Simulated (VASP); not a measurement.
# W3S in VASP: notebook, part 2 of 2

VASP 6.6.1. The steps go on from the part before.

## Step 3: Relaxation of the atoms, PBE

Input file INCAR:

```
  ALGO = Fast
  DIPOL = 0.5 0.5 0.371
  EDIFF = 1E-6
  EDIFFG = -0.025
  ENCUT = 520
  GGA = PE
  IBRION = 2
  IDIPOL = 3
  ISIF = 2
  ISMEAR = 0
  LASPH = True
  LCHARG = False
  LDIPOL = True
  LREAL = False
  LWAVE = False
  NELM = 100
  NSW = 36
  PREC = Accurate
  SIGMA = 0.1
```

Input file KPOINTS:

```
k-points
0
Gamma
  9 9 1
```

Input file POSCAR:

```
W3S
1.0
    2.8545944806      0.0000000000      0.0000000000
   -1.4272972403      2.4721513377      0.0000000000
    0.0000000000      0.0000000000     20.1971108355
W S
3 1
Selective dynamics
Direct
    0.6666666667      0.3333333333      0.1980481284  F F F
    0.3333333333      0.6666666667      0.3143337982  F F F
    0.0000000000      0.0000000000      0.4306116309  F F F
    0.0000000000      0.1666666667      0.5425155130  F F T
```

Potentials or basis: VASP PAW PBE potentials, release 64 (W_sv, S).

Command:

```bash
$ cat potpaw_PBE.64/W_sv/POTCAR potpaw_PBE.64/S/POTCAR > POTCAR
$ mpirun -np 1 vasp_std > vasp.out
```

OUTCAR:

```text
EDIFF = 1E-6
   EDIFFG = -0.025
   ENCUT = 520
   GGA = PE
   IBRION = 2
   ISIF = 2
   ISMEAR = 0
   LASPH = True
   LREAL = False
   NELM = 100
   NSW = 36
   PREC = Accurate

 ion  position               nearest neighbor table
   1  0.667  0.333  0.198-   2 2.87   2 2.87   2 2.87
   2  0.333  0.667  0.314-   3 2.87   3 2.87   3 2.87   1 2.87   1 2.87   1 2.87
   3  0.000  0.000  0.431-   4 2.31   2 2.87   2 2.87   2 2.87
   4  0.000  0.167  0.543-   3 2.31

  LATTYP: Found a hexagonal cell.
 ALAT       =     2.8545944806
 C/A-ratio  =     7.0752994770

  Lattice vectors:

 A1 = (   2.8545944806,   0.0000000000,   0.0000000000)
 A2 = (  -1.4272972403,   2.4721513377,   0.0000000000)
 A3 = (   0.0000000000,   0.0000000000,  20.1971108355)

Analysis of symmetry for initial positions (statically):
=====================================================================
 Subroutine PRICEL returns:
 Original cell was already a primitive cell.

 Routine SETGRP: Setting up the symmetry group for a
 hexagonal supercell.

 Subroutine GETGRP returns: Found  1 space group operations
 (whereof  1 operations were pure point group operations)
 out of a pool of 24 trial point group operations.

The static configuration has the point symmetry C_1 .

Analysis of symmetry for dynamics (positions and initial velocities):
=====================================================================
 Subroutine PRICEL returns:
 Original cell was already a primitive cell.

 Routine SETGRP: Setting up the symmetry group for a
 hexagonal supercell.

 Subroutine GETGRP returns: Found  1 space group operations
 (whereof  1 operations were pure point group operations)
[... 168 lines left out ...]
  ---------------------------------------------------
  free energy    TOTEN  =       -39.53730385 eV

  energy without entropy =      -39.50919453  energy(sigma->0) =      -39.52324919

------------------------ aborting loop because EDIFF is reached ----------------------------------------

 vacuum level on the upper side and lower side of the slab       (xc-potential included)        -0.194        -0.143

  FORCE on cell =-STRESS in cart. coord.  units (eV):
  Direction    XX          YY          ZZ          XY          YZ          ZX
  --------------------------------------------------------------------------------------
  -------------------------------------------------------------------------------------
  Total       -2.4886173     -3.7367758     -0.8073200     -0.0163477      0.6427946     -0.3071154
  in kB      -27.9743484    -42.0047981     -9.0750196     -0.1837634      7.2256024     -3.4522599
  external PRESSURE =     -26.3513887 kB  Pullay stress =       0.0000000 kB
[... 19 lines left out ...]
  FREE ENERGIE OF THE ION-ELECTRON SYSTEM (eV)
  ---------------------------------------------------
  free  energy   TOTEN  =       -39.5373038542 eV

  energy  without entropy=      -39.5091945332  energy(sigma->0) =      -39.52324919

 dipolmoment           0.000000      0.000000      0.004159 electrons x Angstroem

--------------------------------------- Ionic step        2  -------------------------------------------

 number of electron      48.0000001 magnetization

------------------------ aborting loop because EDIFF is reached ----------------------------------------
[... 33 lines left out ...]
--------------------------------------- Ionic step        3  -------------------------------------------

 number of electron      48.0000001 magnetization

 dipolmoment           0.000000      0.000000     -0.004094 electrons x Angstroem

 Free energy of the ion-electron system (eV)
  ---------------------------------------------------
  ext. energy  EPLUGINS =         0.00000000
  ---------------------------------------------------
  free energy    TOTEN  =       -39.54404923 eV

  energy without entropy =      -39.51749587  energy(sigma->0) =      -39.53077255

 E-fermi :   1.8159     XC(G=0):  -6.7261

 val. band max:        1.8058909600   @ k =   0.0000   0.0000   0.0000
 cond. band min:       1.8190022659   @ k =   0.1111   0.1111   0.0000
 fundamental gap:      0.0131113058
 Fermi energy:         1.8158636364

 k-point     1 :       0.0000    0.0000    0.0000
  band No.  band energies     occupation
      1     -72.0925      2.00000
      2     -71.9553      2.00000
      3     -71.8821      2.00000
      4     -36.6876      2.00000
      5     -36.3721      2.00000
      6     -35.8765      2.00000
[... 733 lines left out ...]
     27       3.4090      0.00000
     28       4.2911      0.00000

 [... further k-points ...]

------------------------ aborting loop because EDIFF is reached ----------------------------------------

 vacuum level on the upper side and lower side of the slab       (xc-potential included)        -0.060         0.042

  FORCE on cell =-STRESS in cart. coord.  units (eV):
  Direction    XX          YY          ZZ          XY          YZ          ZX
  --------------------------------------------------------------------------------------
  -------------------------------------------------------------------------------------
  Total       -2.1358343     -3.2994133     -0.0050940     -0.0888040      0.8114037     -0.3401596
  in kB      -24.0087430    -37.0884410     -0.0572608     -0.9982382      9.1209246     -3.8237064
  external PRESSURE =     -20.3848149 kB  Pullay stress =       0.0000000 kB
[... 19 lines left out ...]
  FREE ENERGIE OF THE ION-ELECTRON SYSTEM (eV)
  ---------------------------------------------------
  free  energy   TOTEN  =       -39.5440492291 eV

  energy  without entropy=      -39.5174958719  energy(sigma->0) =      -39.53077255

 reached required accuracy - stopping structural energy minimisation

 vacuum level on the upper side and lower side of the slab         6.809         6.915
```

Run time: 12 min. Hardware: 1 thread of Oxide Virtual Turin-like, shared host; peak memory 0.34 GiB.

What came out:

| Item | Value |
| --- | --- |
| Free energy | -39.5440 eV |
| Energy gained by relaxing | 1.7 meV/atom |
| Ionic steps | 3 |
| Band gap on the k mesh | zero (bands 24 and 25 overlap by 0.87 eV) |

The path:
| step | energy change (eV) | largest force on free atoms (eV/Å) | pressure (GPa) |
| --- | --- | --- | --- |
| 1 | 0.0000 | 0.3429 | -2.64 |
| 2 | -0.0045 | 0.2019 | -2.38 |
| 3 | -0.0067 | 0.0021 | -2.04 |

Final structure:
```xyz
4
Lattice="2.8546 0.0000 0.0000 -1.4273 2.4722 0.0000 0.0000 0.0000 20.1971" Properties=species:S:1:pos:R:3 pbc="T T T"
W     1.4273    0.8241    4.0000
W     0.0000    1.6481    6.3486
W     0.0000    0.0000    8.6971
S    -0.2379    0.4120   10.9190
```

Levels at points of the mesh, in eV from the Fermi level:
```tsv
k point	band 20	band 21	band 22	band 23	band 24	band 25	band 26	band 27	band 28
(0.00, 0.00, 0.00)	-0.64	-0.61	-0.40	-0.33	-0.02	-0.01	0.18	1.37	1.70
```

Caveat: spin-orbit coupling is left out, which moves the levels of the heavy elements.

The gap in the log of VASP goes by the Fermi energy; the results here count the filled bands.